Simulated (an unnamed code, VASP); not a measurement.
# HfN: VASP beside the unnamed code

The input POSCAR:

```
HfN
1.0
   -4.5478633472      4.5478633472      4.5478633472
    4.5478633472     -4.5478633472      4.5478633472
    4.5478633472      4.5478633472     -4.5478633472
Hf N
16 16
Direct
    0.0000000000      0.0000000000      0.0000000000
    0.0000000000      0.2500000000      0.7500000000
    0.0000000000      0.5000000000      0.5000000000
    0.0000000000      0.7500000000      0.2500000000
    0.2500000000      0.0000000000      0.7500000000
    0.2500000000      0.2500000000      0.5000000000
    0.2500000000      0.5000000000      0.2500000000
    0.2500000000      0.7500000000      0.0000000000
    0.5000000000      0.0000000000      0.5000000000
    0.5000000000      0.2500000000      0.2500000000
    0.5000000000      0.5000000000      0.0000000000
    0.5000000000      0.7500000000      0.7500000000
    0.7500000000      0.0000000000      0.2500000000
    0.7500000000      0.2500000000      0.0000000000
    0.7500000000      0.5000000000      0.7500000000
    0.7500000000      0.7500000000      0.5000000000
    0.0000000000      0.0000000000      0.5000000000
    0.0000000000      0.2500000000      0.2500000000
    0.0000000000      0.5000000000      0.0000000000
    0.0000000000      0.7500000000      0.7500000000
    0.2500000000      0.0000000000      0.2500000000
    0.2500000000      0.2500000000      0.0000000000
    0.2500000000      0.5000000000      0.7500000000
    0.2500000000      0.7500000000      0.5000000000
    0.5000000000      0.0000000000      0.0000000000
    0.5000000000      0.2500000000      0.7500000000
    0.5000000000      0.5000000000      0.5000000000
    0.5000000000      0.7500000000      0.2500000000
    0.7500000000      0.0000000000      0.7500000000
    0.7500000000      0.2500000000      0.5000000000
    0.7500000000      0.5000000000      0.2500000000
    0.7500000000      0.7500000000      0.0000000000
```

Contents of INCAR.step1:

```
SYSTEM = HfN
  PREC = Accurate
  ENCUT = 660
  ISMEAR = 1
  SIGMA = 0.1
  LREAL = Auto
  LASPH = .True.
  NELM = 120
  NBANDS = 142
  GGA = PE
  ALGO = Normal
  EDIFF = 1E-5
  LWAVE = .True.
  LCHARG = .False.
  GGA_COMPAT = .False.
```

INCAR.step2

```
SYSTEM = HfN
  PREC = Accurate
  ENCUT = 660
  EDIFF = 1E-6
  ISMEAR = 1
  SIGMA = 0.1
  LREAL = Auto
  LASPH = .True.
  NELM = 120
  ALGO = Normal
  ISIF = 2
  LWAVE = .False.
  LCHARG = .False.
  METAGGA = R2SCAN
  LMIXTAU = .True.
  NBANDS = 142
  ISTART = 1
  GGA_COMPAT = .False.
```

Contents of KPOINTS:

```
Automatic mesh
0
Gamma
  2 2 2
  0 0 0
```

Input for the unnamed code:

```yaml
crystal:
  lattice:
    - [-4.5478633472, 4.5478633472, 4.5478633472]
    - [4.5478633472, -4.5478633472, 4.5478633472]
    - [4.5478633472, 4.5478633472, -4.5478633472]
  atoms:
    - { symbol: Hf, position: [0.0, 0.0, 0.0] }
    - { symbol: Hf, position: [0.0, 0.25, 0.75] }
    - { symbol: Hf, position: [0.0, 0.5, 0.5] }
    - { symbol: Hf, position: [0.0, 0.75, 0.25] }
    - { symbol: Hf, position: [0.25, 0.0, 0.75] }
    - { symbol: Hf, position: [0.25, 0.25, 0.5] }
    - { symbol: Hf, position: [0.25, 0.5, 0.25] }
    - { symbol: Hf, position: [0.25, 0.75, 0.0] }
    - { symbol: Hf, position: [0.5, 0.0, 0.5] }
    - { symbol: Hf, position: [0.5, 0.25, 0.25] }
    - { symbol: Hf, position: [0.5, 0.5, 0.0] }
    - { symbol: Hf, position: [0.5, 0.75, 0.75] }
    - { symbol: Hf, position: [0.75, 0.0, 0.25] }
    - { symbol: Hf, position: [0.75, 0.25, 0.0] }
    - { symbol: Hf, position: [0.75, 0.5, 0.75] }
    - { symbol: Hf, position: [0.75, 0.75, 0.5] }
    - { symbol: "N", position: [0.0, 0.0, 0.5] }
    - { symbol: "N", position: [0.0, 0.25, 0.25] }
    - { symbol: "N", position: [0.0, 0.5, 0.0] }
    - { symbol: "N", position: [0.0, 0.75, 0.75] }
    - { symbol: "N", position: [0.25, 0.0, 0.25] }
    - { symbol: "N", position: [0.25, 0.25, 0.0] }
    - { symbol: "N", position: [0.25, 0.5, 0.75] }
    - { symbol: "N", position: [0.25, 0.75, 0.5] }
    - { symbol: "N", position: [0.5, 0.0, 0.0] }
    - { symbol: "N", position: [0.5, 0.25, 0.75] }
    - { symbol: "N", position: [0.5, 0.5, 0.5] }
    - { symbol: "N", position: [0.5, 0.75, 0.25] }
    - { symbol: "N", position: [0.75, 0.0, 0.75] }
    - { symbol: "N", position: [0.75, 0.25, 0.5] }
    - { symbol: "N", position: [0.75, 0.5, 0.25] }
    - { symbol: "N", position: [0.75, 0.75, 0.0] }
basis:
  ecutwfc: 500
  xc_grid: 2
hamiltonian:
  xc: r2scan
  pseudopotentials: { kind: paw, paw: { folder: soft_1 } }
kpoints:
  mp_grid: { grid: [2, 2, 2] }
scf:
  occupations: { method: methfessel_paxton, width: 0.1 }
  max_iter: 120
output:
  forces: true
  stress: true
```

Alike in both runs: task single point; functional r2SCAN; k mesh 2 × 2 × 2; occupations methfessel-paxton of order 1, width 0.1 eV; no spin polarisation.

|  | VASP | unnamed code |
| --- | --- | --- |
| version | VASP 6.6.1 | unnamed code |
| potentials or method | VASP PAW PBE potentials, release 64 (Hf_pv, N) | plane-wave PAW DFT |
| plane-wave cutoff (eV) | 660 | 500 |
| valence electrons in the cell | 240 | 496 |

```csv
,VASP,unnamed code,unnamed code less VASP
pressure (GPa),-6.1,-3.4,+2.70
```

VASP's potentials were made for PBE, not for r2SCAN. With one functional, cell and mesh, what is left measures potentials, basis and numerics. VASP's potentials hold 240 valence electrons a cell and the unnamed code's 496, so a difference there can come from the potentials and not from the codes.

The k mesh is coarse, so the values compare programs but aren't converged. Spin-orbit coupling is off throughout.

Run times:

- unnamed code: 13 s of wall time on 1 NVIDIA H100 GPU, with 2 threads of an AMD EPYC 7R13 (Zen 3).

Each time is that of a single run on a shared host, so it is rough. A run may also have computed things that aren't shown. The unnamed code was a development build.
